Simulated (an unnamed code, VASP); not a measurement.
# Two plane-wave programs on MoS2

POSCAR

```
MoS2
1.0
    3.2124732425      0.0000000000      0.0000000000
   -1.6062366212      2.7820834370      0.0000000000
    0.0000000000      0.0000000000     25.9000000000
S Mo
2 1
Direct
    0.6666666667      0.3333333333      0.2983277266
    0.6666666667      0.3333333333      0.4174540861
    0.3333333333      0.6666666667      0.3579198686
```

File INCAR.step1:

```
ALGO = Normal
DIPOL = 0.5 0.5 0.358
EDIFF = 1E-5
ENCUT = 440
GGA = PE
GGA_COMPAT = False
IDIPOL = 3
ISMEAR = 0
LASPH = True
LCHARG = False
LDIPOL = True
LREAL = False
LWAVE = True
NBANDS = 20
NELM = 120
NELMDL = -8
PREC = Accurate
SIGMA = 0.04
```

INCAR.step2

```
ALGO = Normal
BPARAM = 11.95
CPARAM = 0.0093
DIPOL = 0.5 0.5 0.358
EDIFF = 1E-6
ENCUT = 440
GGA_COMPAT = False
IDIPOL = 3
ISIF = 2
ISMEAR = 0
ISTART = 1
IVDW_NL = 2
LASPH = True
LCHARG = False
LDIPOL = True
LMIXTAU = True
LREAL = False
LUSE_VDW = True
LWAVE = False
METAGGA = R2SCAN
NBANDS = 20
NELM = 120
PREC = Accurate
SIGMA = 0.04
```

KPOINTS

```
k-points
0
Gamma
  12 12 1
```

Input for the unnamed code:

```yaml
crystal:
  lattice:
    - [3.2124732425, 0.0, 0.0]
    - [-1.6062366212, 2.782083437, 0.0]
    - [0.0, 0.0, 25.9]
  atoms:
    - { symbol: S, position: [0.6666666667, 0.3333333333, 0.2983277266] }
    - { symbol: Mo, position: [0.3333333333, 0.6666666667, 0.3579198686] }
    - { symbol: S, position: [0.6666666667, 0.3333333333, 0.4174540861] }
basis:
  ecutwfc: 500
kpoints:
  mp_grid: { grid: [12, 12, 1] }
hamiltonian:
  xc: r2scan
  dispersion: rvv10
  pseudopotentials: { kind: paw, paw: { folder: soft_1 } }
scf:
  occupations: { method: gaussian, width: 0.04 }
  n_extra_bands: 7
  max_iter: 160
output:
  forces: true
  eigenvalues: true
  write_density: true
  write_potential: true
  elf: true
  volumetric_format: npy
efield:
  axis: 3
  dipole_correction: true
```

Alike in both runs: task single point; functional r2SCAN; dispersion rVV10; k mesh 12 × 12 × 1; occupations gaussian, width 0.04 eV; no spin polarisation.

|  | VASP | unnamed code |
| --- | --- | --- |
| version | VASP 6.6.1 | unnamed code |
| potentials or method | VASP PAW PBE potentials, release 64 (S, Mo_sv) | scalar-relativistic, plane waves, PAW |
| plane-wave cutoff (eV) | 440 | 500 |
| valence electrons in the cell | 26 | 26 |

The unnamed code gave:

| Quantity | Value |
| --- | --- |
| gap on the k mesh at the Fermi level (eV) | 1.46 |
| least direct gap on the mesh (eV) | 1.66 |
| rms of the force components (eV/Å) | 0.010 |

**Question.** What did VASP give for the same quantities?

**Answer.** gap on the k mesh at the Fermi level (eV): 1.47; least direct gap on the mesh (eV): 1.67; rms of the force components (eV/Å): 0.013.

VASP's potentials were made for PBE, not for r2SCAN. The unnamed code's warnings: xc potential rough in thin density.

Cost of the runs:

|  | unnamed code | VASP |
| --- | --- | --- |
| wall time | 34 s | not given |
| run on | 2 threads | 1 core |
| processor | Intel Xeon Platinum 8259CL (Skylake/Cascade Lake) | Intel Xeon 8259CL |
| launch command | `dft run input.yaml --threads 2 --pin off --max-ram 5120MiB --backend cpu --events-out ev --progress --plain --runs-dir out` | `mpirun -np 1 vasp_std > vasp.out` |

Each time is that of a single run on a shared host, so it is rough. A time includes anything else that the run computed. The unnamed code was a development build.
